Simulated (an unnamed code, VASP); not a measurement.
**Two plane-wave programs on Co**

The input INCAR:

```
SYSTEM = Co
  ALGO = Normal
  EDIFF = 1E-6
  ENCUT = 690
  GGA = PE
  GGA_COMPAT = .FALSE.
  ISIF = 2
  ISMEAR = -1
  ISPIN = 2
  LASPH = .TRUE.
  LCHARG = .FALSE.
  LDAU = .TRUE.
  LDAUJ = 0
  LDAUL = 2
  LDAUPRINT = 1
  LDAUTYPE = 2
  LDAUU = 5
  LMAXMIX = 4
  LORBIT = 11
  LREAL = .FALSE.
  LWAVE = .FALSE.
  MAGMOM = 2 -2
  NBANDS = 28
  NELM = 200
  PREC = Accurate
  SIGMA = 0.08
```

KPOINTS

```
k-points
0
G
  15 15 8
  0 0 0
```

POSCAR

```
Co
1.0
    2.4873648738      0.0000000000      0.0000000000
   -1.2436824369      2.1541211692      0.0000000000
    0.0000000000      0.0000000000      4.0632895034
Co
2
Direct
    0.6666666667      0.3333333333      0.2598610000
    0.3333333333      0.6666666667      0.7401390000
```

Input for the unnamed code:

```yaml
crystal:
  lattice:
    - [2.4873648738, 0.0, 0.0]
    - [-1.2436824369, 2.1541211692, 0.0]
    - [0.0, 0.0, 4.0632895034]
  atoms:
    - { symbol: Co, position: [0.6666666667, 0.3333333333, 0.259861], spin: 2.0 }
    - { symbol: Co, position: [0.3333333333, 0.6666666667, 0.740139], spin: -2.0 }
magnetization:
  spin_polarized: true
kpoints:
  mp_grid: { grid: [15, 15, 8] }
scf:
  occupations: { method: fermi_dirac, width: 0.08 }
  lower_state_search: "off"
hamiltonian:
  xc: pbe
  pseudopotentials: { kind: paw }
  hubbard: { sites: [{ species: Co, l: d, u_eff: 5.0 }], double_counting: fll }
output:
  forces: true
  stress: true
  eigenvalues: true
  populations: true
```

Alike in both runs: task single point; functional PBE; k mesh 15 × 15 × 8; occupations fermi-dirac, width 0.08 eV; collinear spin; Hubbard terms Co d U = 5.0 eV.

|  | VASP | unnamed code |
| --- | --- | --- |
| version | VASP 6.6.1 | unnamed code |
| potentials or method | VASP PAW PBE potentials, release 64 (Co_sv) | PAW with the unnamed code's default frozen-core files, scalar-relativistic |
| plane-wave cutoff (eV) | 690 | 420 |
| valence electrons in the cell | 34 | 34 |

|  | VASP | unnamed code | unnamed code less VASP |
| --- | --- | --- | --- |
| gap on the k mesh at the Fermi level (eV) | none | none | - |
| pressure (GPa) | 23.9 | 45.0 | +21.05 |
| traceless stress, the component that is largest in VASP (GPa) | 27.62 | 14.27 | -13.353 |
| rms of the force components (eV/Å) | 0.728 | 0.727 | -0.0010 |
| net moment per atom (μB) | 0.00 | 0.00 | 0.000 |
| size of the moment on the site where the two differ most (μB) | 2.14 | 1.80 | -0.344 |

Site moments also hang on the region over which each program counts them. The programs project onto different local orbitals, so the same U acts differently, and such runs can settle in different states. Atom by atom the forces differ by 0.001 eV/Å (rms over components). A gap of «none» marks a metal or a gap that the smearing closes. The unnamed code's warnings: filled band counts differ across k points, negative dielectric reading.

Time and hardware:

- unnamed code: 65 s of wall time on 1 thread of an Intel Xeon Platinum 8375C (Ice Lake), started by `dft run input.yaml --threads 1 --pin off --max-ram 3072MiB --backend cpu --events-out ev --progress --plain --runs-dir out`.

Each run was timed once on a shared host, so it is rough. A time includes anything else that the run computed. The unnamed code was a development build. These times show the scale of the cost.
